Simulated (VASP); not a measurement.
# AcS2: single point with PBEsol

AcS2:

```
Ac S
1.0
     0.00000    3.83903    3.83903
     3.83903    0.00000    3.83903
     3.83903    3.83903    0.00000
Ac S
1 2
Cartesian
  0.0000 0.0000 0.0000
  1.9195 1.9195 1.9195
  5.7585 5.7585 5.7585
```

* Program: VASP 6.6.1
* Task: single point
* Functional: PBEsol
* Potentials or basis: VASP PAW PBE potentials, release 64 (Ac, S)
* Cutoff: 520 eV
* k mesh: 4 × 4 × 4
* Occupations: gaussian, width 0.05 eV
* Spin: no spin polarisation
* Dipole correction: no
* Further INCAR settings: ALGO = Normal; EDIFF = 1e-06; NBANDS = 18

The pressure is -10.0 GPa and the band gap on the k mesh is zero (an odd number of electrons rules out a gap without spin polarisation).

Levels at points of the mesh, in eV from the Fermi level:
```tsv
k point	band 8	band 9	band 10	band 11	band 12	band 13	band 14	band 15
(0.00, 0.00, 0.00)	-1.93	-1.93	0.03	0.03	0.03	3.38	3.50	3.50
(0.50, 0.00, 0.00)	-1.40	-1.28	-0.88	-0.59	-0.59	3.99	3.99	4.76
(0.50, 0.50, 0.00)	-1.30	-1.30	-0.20	-0.20	0.26	3.19	4.43	4.63
```

Wall time 16 s on 1 thread of Intel(R) Xeon(R) Platinum 8488C (Sapphire Rapids), with other jobs on the host, peak memory 0.24 GiB.

Caveat: the cell stands under tension; the PAW data sets were made with another functional, which shifts forces and pressure a little; spin-orbit coupling is left out, which moves the levels of the heavy elements; an odd number of electrons without spin polarisation forces a metal; a magnetic or distorted state may lie lower.
